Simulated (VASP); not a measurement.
# CdTeS4 (F-43m) in VASP: further runs

CdTeS4 is run at these levels: PBE; tasks: single point, relaxation of cell and atoms.

Program: VASP 6.6.1. These are calculated values, not measurements. Logs are shortened: lines on timing, memory, paths and dates and some standing lists are left out, and cuts for length are marked.

## 1. The cell of the first run

Symmetry: F-43m, No. 216, cubic system. Conventional cell: a = 7.982 Å, b = 7.982 Å, c = 7.982 Å, α = 90.00°, β = 90.00°, γ = 90.00°. Cd (site symmetry -43m) has 12 S at 3.28 Å and 4 Te at 3.46 Å within 4.3 Å. Within 4.4 Å of Te (site symmetry -43m) lie 12 S at 3.35 Å and 4 Cd at 3.46 Å. Within 3.4 Å of S (site symmetry 3m) lie 6 S at 2.46 to 3.18 Å and 3 Cd at 3.28 Å and 3 Te at 3.35 Å.

The cell was generated, and may not be a known phase.

## 2. Single point, PBE

INCAR reads:

```
SYSTEM = CdTeS4
ALGO = Normal
EDIFF = 1E-7
ENCUT = 520
GGA = PE
ISIF = 2
ISMEAR = 0
LASPH = .TRUE.
LCHARG = .FALSE.
LREAL = .FALSE.
LWAVE = .FALSE.
NBANDS = 30
NELM = 80
PREC = Accurate
SIGMA = 0.1
```

KPOINTS reads:

```
k-points
0
G
  4 4 4
  0 0 0
```

POSCAR reads:

```
CdTeS4
1.0
    0.0000000000      3.9911370685      3.9911370685
    3.9911370685      0.0000000000      3.9911370685
    3.9911370685      3.9911370685      0.0000000000
Cd Te S
1 1 4
Direct
    0.7500000000      0.7500000000      0.7500000000
    0.0000000000      0.0000000000      0.0000000000
    0.3908998493      0.3908998493      0.8273004521
    0.3908998493      0.8273004521      0.3908998493
    0.8273004521      0.3908998493      0.3908998493
    0.3908998493      0.3908998493      0.3908998493
```

Potentials or basis: VASP PAW PBE potentials, release 64 (Cd, Te, S).

The run is started by

```sh
$ cat potpaw_PBE.64/Cd/POTCAR potpaw_PBE.64/Te/POTCAR potpaw_PBE.64/S/POTCAR > POTCAR
$ mpirun -np 1 vasp_std > vasp.out
```

OUTCAR:

```text
SYSTEM = CdTeS4
   EDIFF = 1E-7
   ENCUT = 520
   GGA = PE
   ISIF = 2
   ISMEAR = 0
   LASPH = .TRUE.
   LREAL = .FALSE.
   NELM = 80
   PREC = Accurate

 ion  position               nearest neighbor table
   1  0.750  0.750  0.750-   3 3.28   4 3.28   3 3.28   5 3.28   4 3.28   5 3.28   6 3.28   6 3.28
                             6 3.28   4 3.28   5 3.28   3 3.28   2 3.46   2 3.46   2 3.46   2 3.46
   2  0.000  0.000  0.000-   1 3.46   1 3.46   1 3.46   1 3.46
   3  0.391  0.391  0.827-   4 2.46   5 2.46   6 2.46   1 3.28   1 3.28   1 3.28
   4  0.391  0.827  0.391-   3 2.46   5 2.46   6 2.46   1 3.28   1 3.28   1 3.28
   5  0.827  0.391  0.391-   3 2.46   4 2.46   6 2.46   1 3.28   1 3.28   1 3.28
   6  0.391  0.391  0.391-   3 2.46   4 2.46   5 2.46   1 3.28   1 3.28   1 3.28

  LATTYP: Found a face centered cubic cell.
 ALAT       =     7.9822741370

  Lattice vectors:

 A1 = (   0.0000000000,   3.9911370685,   3.9911370685)
 A2 = (   3.9911370685,   0.0000000000,   3.9911370685)
 A3 = (   3.9911370685,   3.9911370685,   0.0000000000)

Analysis of symmetry for initial positions (statically):
=====================================================================
 Subroutine PRICEL returns:
 Original cell was already a primitive cell.

 Routine SETGRP: Setting up the symmetry group for a
 face centered cubic supercell.

 Subroutine GETGRP returns: Found 24 space group operations
 (whereof 24 operations were pure point group operations)
 out of a pool of 48 trial point group operations.

The static configuration has the point symmetry T_d .

Analysis of symmetry for dynamics (positions and initial velocities):
=====================================================================
 Subroutine PRICEL returns:
 Original cell was already a primitive cell.

 Routine SETGRP: Setting up the symmetry group for a
 face centered cubic supercell.

 Subroutine GETGRP returns: Found 24 space group operations
 (whereof 24 operations were pure point group operations)
 out of a pool of 48 trial point group operations.

The dynamic configuration has the point symmetry T_d .

 Subroutine INISYM returns: Found 24 space group operations
 (whereof 24 operations are pure point group operations),
 and found     1 'primitive' translations

----------------------------------------------------------------------------------------

                                     Primitive cell

  volume of cell :     127.1510

  direct lattice vectors                    reciprocal lattice vectors
     0.000000000  3.991137069  3.991137069    -0.125277582  0.125277582  0.125277582
     3.991137069  0.000000000  3.991137069     0.125277582 -0.125277582  0.125277582
     3.991137069  3.991137069  0.000000000     0.125277582  0.125277582 -0.125277582

  length of vectors
     5.644320172  5.644320172  5.644320172     0.216987136  0.216987136  0.216987136

  position of ions in fractional coordinates (direct lattice)
     0.750000000  0.750000000  0.750000000
     0.000000000  0.000000000  0.000000000
     0.390899849  0.390899849  0.827300452
     0.390899849  0.827300452  0.390899849
     0.827300452  0.390899849  0.390899849
     0.390899849  0.390899849  0.390899849

  ion indices of the primitive-cell ions
   primitive index   ion index
                 1           1
                 2           2
                 3           3
                 4           4
                 5           5
                 6           6

----------------------------------------------------------------------------------------

 KPOINTS: k-points

Automatic generation of k-mesh.
 Grid dimensions read from file:
 generate k-points for:    4    4    4

 Generating k-lattice:

  Cartesian coordinates                     Fractional coordinates (reciprocal lattice)
    -0.031319395  0.031319395  0.031319395     0.250000000  0.000000000  0.000000000
     0.031319395 -0.031319395  0.031319395     0.000000000  0.250000000  0.000000000
     0.031319395  0.031319395 -0.031319395     0.000000000  0.000000000  0.250000000

  Length of vectors
     0.054246784  0.054246784  0.054246784

  Shift w.r.t. Gamma in fractional coordinates (k-lattice)
     0.000000000  0.000000000  0.000000000

 Subroutine IBZKPT returns following result:
 ===========================================

 Found      8 irreducible k-points:

 Following reciprocal coordinates:
            Coordinates               Weight
  0.000000  0.000000  0.000000      1.000000
  0.250000  0.000000  0.000000      8.000000
  0.500000  0.000000  0.000000      4.000000
  0.250000  0.250000  0.000000      6.000000
  0.500000  0.250000  0.000000     24.000000
 -0.250000  0.250000  0.000000     12.000000
  0.500000  0.500000  0.000000      3.000000
 -0.250000  0.500000  0.250000      6.000000
   k-points           NKPTS =      8   k-points in BZ     NKDIM =      8   number of bands    NBANDS=     30
   number of dos      NEDOS =    301   number of ions     NIONS =      6
   total plane-waves  NPLWV =  74088
   dimension x,y,z NGX =    42 NGY =   42 NGZ =   42
   dimension x,y,z NGXF=    84 NGYF=   84 NGZF=   84
   ions per type =               1   1   4
   NGX,Y,Z   is equivalent  to a cutoff of  12.37, 12.37, 12.37 a.u.
   NGXF,Y,Z  is equivalent  to a cutoff of  24.74, 24.74, 24.74 a.u.
 SYSTEM =  CdTeS4
   PREC   = accura    normal or accurate (medium, high low for compatibility)
   ISTART =      0    job   : 0-new  1-cont  2-samecut
   ICHARG =      2    charge: 1-file 2-atom 10-const
   ISPIN  =      1    spin polarized calculation?
   LNONCOLLINEAR =      F non collinear calculations
   LSORBIT =      F    spin-orbit coupling
   LASPH  =      T    aspherical Exc in radial PAW
   ENCUT  =  520.0 eV  38.22 Ry    6.18 a.u.  10.49 10.49 10.49*2*pi/ulx,y,z
   NELM   =     80;   NELMIN=  2; NELMDL= -5     # of ELM steps
   EDIFF  = 0.1E-06   stopping-criterion for ELM
   LREAL  =      F    real-space projection
   EDIFFG = 0.1E-05   stopping-criterion for IOM
   NSW    =      0    number of steps for IOM
   IBRION =     -1    ionic relax: 0-MD 1-quasi-New 2-CG
   NFREE  =      0    steps in history (QN), initial steepest desc. (CG)
   ISIF   =      2    stress and relaxation
   ISYM   =      2    0-nonsym 1-usesym 2-fastsym
   POTIM  = 0.5000    time-step for ionic-motion
   TEBEG  =    0.0;   TEEND  =   0.0 temperature during run
   PSTRESS=    0.0 pullay stress
   NELECT =      42.0000    total number of electrons
   NUPDOWN=      -1.0000    fix difference up-down
   EMIN   =  10.00;   EMAX   =-10.00  energy-range for DOS
   EFERMI =   0.00;   METHOD = LEGACY
   ISMEAR =     0;   SIGMA  =   0.10  broadening in eV -4-tet -1-fermi 0-gaus
   EFERMI_NEDOS =   21; number of points for ismear=-14 and -15
   IALGO  =     38    algorithm
   IMIX   =      4    mixing-type and parameters
     AMIX     =   0.40;   BMIX     =  1.00
     AMIX_MAG =   1.60;   BMIX_MAG =  1.00
  volume/ion in A,a.u.               =      21.19       143.01
  Fermi-wavevector in a.u.,A,eV,Ry     =   1.131665  2.138537 17.424520  1.280666
  Thomas-Fermi vector in A             =   2.268365
   LORBIT       =      0    0 simple, 1 ext, 2 COOP (PROOUT), +10 PAW based schemes
   GGA     = PE    functional components
   LHFCALC =     F    Hartree Fock is set to
   AEXX    =    0.0000 exact exchange contribution
   IVDW    =     0    specifies the selected vdW correction
   LEPSILON=     F    determine dielectric tensor
   LRPA    =     F    only Hartree local field effects (RPA)
 non-spin polarized calculation
 Gauss-broadening in eV      SIGMA  =   0.10
  energy-cutoff  :      520.00
  volume of cell :      127.15
 maximum number of plane-waves:      3479
 NGX is ok and might be reduce to    42

 number of electron      42.0000002 magnetization

 Free energy of the ion-electron system (eV)
  ---------------------------------------------------
  ext. energy  EPLUGINS =         0.00000000
  ---------------------------------------------------
  free energy    TOTEN  =       -15.20962921 eV

  energy without entropy =      -15.18325989  energy(sigma->0) =      -15.19644455

 E-fermi :   5.5375     XC(G=0): -10.2395

 val. band max:        5.4471544310   @ k =   0.2500   0.2500   0.0000
 cond. band min:       5.5427433293   @ k =   0.5000   0.0000   0.0000
 fundamental gap:      0.0955888983
 Fermi energy:         5.5374946292

 k-point     1 :       0.0000    0.0000    0.0000
  band No.  band energies     occupation
      1     -10.8242      2.00000
      2      -6.4427      2.00000
      3      -6.4427      2.00000
      4      -6.4427      2.00000
      5      -5.2505      2.00000
      6      -2.8001      2.00000
[... 22 lines left out ...]
     29      11.2429      0.00000
     30      12.4425      0.00000

 k-point     2 :       0.2500    0.0000    0.0000
  band No.  band energies     occupation
      1     -10.6780      2.00000
      2      -7.0684      2.00000
      3      -6.4759      2.00000
      4      -6.4759      2.00000
      5      -5.0328      2.00000
      6      -2.8262      2.00000
[... 22 lines left out ...]
     29      11.0046      0.00000
     30      12.8739      0.00000

 k-point     3 :       0.5000    0.0000    0.0000
  band No.  band energies     occupation
      1     -10.5037      2.00000
      2      -7.5676      2.00000
      3      -6.5082      2.00000
      4      -6.5082      2.00000
      5      -4.9612      2.00000
      6      -2.7934      2.00000
[... 22 lines left out ...]
     29      10.6898      0.00000
     30      12.6591      0.00000

 k-point     4 :       0.2500    0.2500    0.0000
  band No.  band energies     occupation
      1     -10.6310      2.00000
      2      -7.0948      2.00000
      3      -6.5255      2.00000
      4      -6.5255      2.00000
      5      -5.1874      2.00000
      6      -2.7812      2.00000
[... 22 lines left out ...]
     29      10.7703      0.00000
     30      12.9935      0.00000

 k-point     5 :       0.5000    0.2500    0.0000
  band No.  band energies     occupation
      1     -10.4577      2.00000
      2      -7.4733      2.00000
      3      -6.6935      2.00000
      4      -6.5567      2.00000
      5      -5.1612      2.00000
      6      -2.7899      2.00000
[... 22 lines left out ...]
     29      10.8771      0.00000
     30      12.8877      0.00000

 k-point     6 :      -0.2500    0.2500    0.0000
  band No.  band energies     occupation
      1     -10.5140      2.00000
      2      -7.3894      2.00000
      3      -6.7001      2.00000
      4      -6.5084      2.00000
      5      -5.0262      2.00000
      6      -2.8311      2.00000
[... 22 lines left out ...]
     29      10.9750      0.00000
     30      12.9420      0.00000

 k-point     7 :       0.5000    0.5000    0.0000
  band No.  band energies     occupation
      1     -10.4063      2.00000
      2      -7.5164      2.00000
      3      -6.6032      2.00000
      4      -6.6032      2.00000
      5      -5.4939      2.00000
      6      -2.7816      2.00000
[... 22 lines left out ...]
     29      10.2169      0.00000
     30      13.9901      0.00000

 k-point     8 :      -0.2500    0.5000    0.2500
  band No.  band energies     occupation
      1     -10.3994      2.00000
      2      -7.4923      2.00000
      3      -6.7823      2.00000
      4      -6.6437      2.00000
      5      -5.1962      2.00000
      6      -2.7944      2.00000
[... 22 lines left out ...]
     29      11.3755      0.00000
     30      12.8432      0.00000

------------------------ aborting loop because EDIFF is reached ----------------------------------------

  FORCE on cell =-STRESS in cart. coord.  units (eV):
  Direction    XX          YY          ZZ          XY          YZ          ZX
  --------------------------------------------------------------------------------------
  -------------------------------------------------------------------------------------
  Total       -0.3624735     -0.3624735     -0.3624735      0.0000000     -0.0000000     -0.0000000
  in kB       -4.5673773     -4.5673773     -4.5673773      0.0000000     -0.0000000     -0.0000000
  external PRESSURE =      -4.5673773 kB  Pullay stress =       0.0000000 kB

 VOLUME and BASIS-vectors are now :
 -----------------------------------------------------------------------------
  energy-cutoff  :      520.00
  volume of cell :      127.15
      direct lattice vectors                 reciprocal lattice vectors
     0.000000000  3.991137069  3.991137069    -0.125277582  0.125277582  0.125277582
     3.991137069  0.000000000  3.991137069     0.125277582 -0.125277582  0.125277582
     3.991137069  3.991137069  0.000000000     0.125277582  0.125277582 -0.125277582

 POSITION                                       TOTAL-FORCE (eV/Angst)
 -----------------------------------------------------------------------------------
      5.98671      5.98671      5.98671        -0.000000     -0.000000     -0.000000
      0.00000      0.00000      0.00000        -0.000000     -0.000000     -0.000000
      4.86200      4.86200      3.12027        -0.061806     -0.061806      0.061806
      4.86200      3.12027      4.86200        -0.061806      0.061806     -0.061806
      3.12027      4.86200      4.86200         0.061806     -0.061806     -0.061806
      3.12027      3.12027      3.12027         0.061806      0.061806      0.061806
 -----------------------------------------------------------------------------------
    total drift:                               -0.000000     -0.000000     -0.000000

  FREE ENERGIE OF THE ION-ELECTRON SYSTEM (eV)
  ---------------------------------------------------
  free  energy   TOTEN  =       -15.2096292100 eV

  energy  without entropy=      -15.1832598858  energy(sigma->0) =      -15.19644455
```

Run time: 29 s. Hardware: 1 thread of Intel Xeon 6975P-C (Granite Rapids), shared host; peak memory 0.25 GiB.

What came out:

```yaml
Free_energy: -15.2096 eV
Pressure: -0.5 GPa
Largest_force: 0.107 eV/Å
Band_gap_on_the_k_mesh: zero (bands 21 and 22 overlap by 0.97 eV)
```

Forces on the atoms (eV/Å):
```
Cd   0.000  0.000  0.000
Te   0.000  0.000  0.000
S   -0.062 -0.062  0.062
S   -0.062  0.062 -0.062
S    0.062 -0.062 -0.062
S    0.062  0.062  0.062
```

Caveat: spin-orbit coupling is left out, which moves the levels of the heavy elements.

## 3. Single point, PBE

This run uses another cell than the first one, of 23.15 Å³/atom.

INCAR reads:

```
PREC = Accurate
ENCUT = 520
EDIFF = 1E-6
ISMEAR = 0
SIGMA = 0.1
LREAL = F
LASPH = T
NELM = 100
ALGO = Normal
ISIF = 2
LWAVE = F
LCHARG = F
GGA = PE
NBANDS = 30
```

KPOINTS reads:

```
regular mesh
0
Gamma
  4 4 4
```

POSCAR reads:

```
CdTeS4
1.0
    0.0000000000      4.1103442400      4.1103442400
    4.1103442400      0.0000000000      4.1103442400
    4.1103442400      4.1103442400      0.0000000000
Cd Te S
1 1 4
Direct
    0.7500000000      0.7500000000      0.7500000000
    0.0000000000      0.0000000000      0.0000000000
    0.3750000000      0.3750000000      0.8750000000
    0.3750000000      0.8750000000      0.3750000000
    0.8750000000      0.3750000000      0.3750000000
    0.3750000000      0.3750000000      0.3750000000
```

Potentials or basis: VASP PAW PBE potentials, release 64 (Cd, Te, S).

The run is started by

```sh
$ cat potpaw_PBE.64/Cd/POTCAR potpaw_PBE.64/Te/POTCAR potpaw_PBE.64/S/POTCAR > POTCAR
$ mpirun -np 1 vasp_std > vasp.out
```

Wall time 22 s (1 thread of Intel Xeon 6975P-C (Granite Rapids), shared host); peak memory 0.32 GiB.

Results (log left out):

```
Free energy            : -14.5942 eV
Pressure               : -6.4 GPa
Band gap on the k mesh : zero (bands 21 and 22 overlap by 0.74 eV)
```

Levels at points of the mesh, in eV from the Fermi level:
```tsv
k point	band 19	band 20	band 21	band 22	band 23	band 24
(0.00, 0.00, 0.00)	-1.29	-1.09	0.70	0.70	0.70	1.61
(0.50, 0.00, 0.00)	-1.76	-1.04	0.35	0.35	0.54	0.74
(0.50, 0.50, 0.00)	-1.64	-1.47	-0.21	0.34	0.34	0.80
```

Caveat: the cell stands under tension; semilocal functionals underestimate gaps, and a narrow one can read as zero; spin-orbit coupling is left out, which moves the levels of the heavy elements.

(Part 1 of 2 ends here.)

The gap in the log of VASP goes by the Fermi energy; the results here count the filled bands.